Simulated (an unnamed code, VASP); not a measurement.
**SrTiO: VASP beside the unnamed code**

```
Sr Ti O
1.0
     5.11437    0.00000    0.00000
     0.00000    5.11437    0.00000
     0.00000    0.00000    4.41081
Sr Ti O
1 1 1
Direct
  0.50000 0.50000 0.00000
  0.00000 0.00000 0.00000
  0.50000 0.50000 0.50000
```

Change from the starting cell: species swapped into the HoCoC type (P4/mmm, No. 123).

Alike in both runs: functional PBE; k mesh 10 × 10 × 10; occupations gaussian, width 0.1 eV; collinear spin.

The unnamed code relaxed the structure, and its values are those at the end. VASP's run is a single point on that final structure, the one shown.

|  | VASP | unnamed code |
| --- | --- | --- |
| version | VASP 6.6.1 | unnamed code |
| potentials or method | VASP PAW PBE potentials, release 64 (Sr_sv, Ti_sv, O) | scalar-relativistic, plane waves, PAW |
| plane-wave cutoff (eV) | 520 | 420 |
| valence electrons in the cell | 28 | 28 |

```csv
,VASP,unnamed code,unnamed code less VASP
gap on the k mesh at the Fermi level (eV),none,none,-
pressure (GPa),0.5,0.0,-0.45
net moment per atom (μB),0.27,1.06,+0.787
size of the moment on the site where the two differ most (μB),0.62,2.37,+1.753
```

The net moments are unlike, so the other rows may belong to different states. Site moments also hang on the region over which each program counts them. A gap of «none» marks a metal or a gap that the smearing closes. The unnamed code's warnings: given moment on shells.

How long it took:

- unnamed code: 243 s of wall time on 1 thread of an Arm Neoverse V2, started by `dft run input.yaml --threads 1 --pin off --max-ram 2560MiB --backend cpu --events-out ev --progress --plain --runs-dir out`.

Each time is that of a single run on a shared host, so it is rough. The unnamed code's time covers its whole relaxation, of 5 steps. The unnamed code was a development build. These times show the scale of the cost.
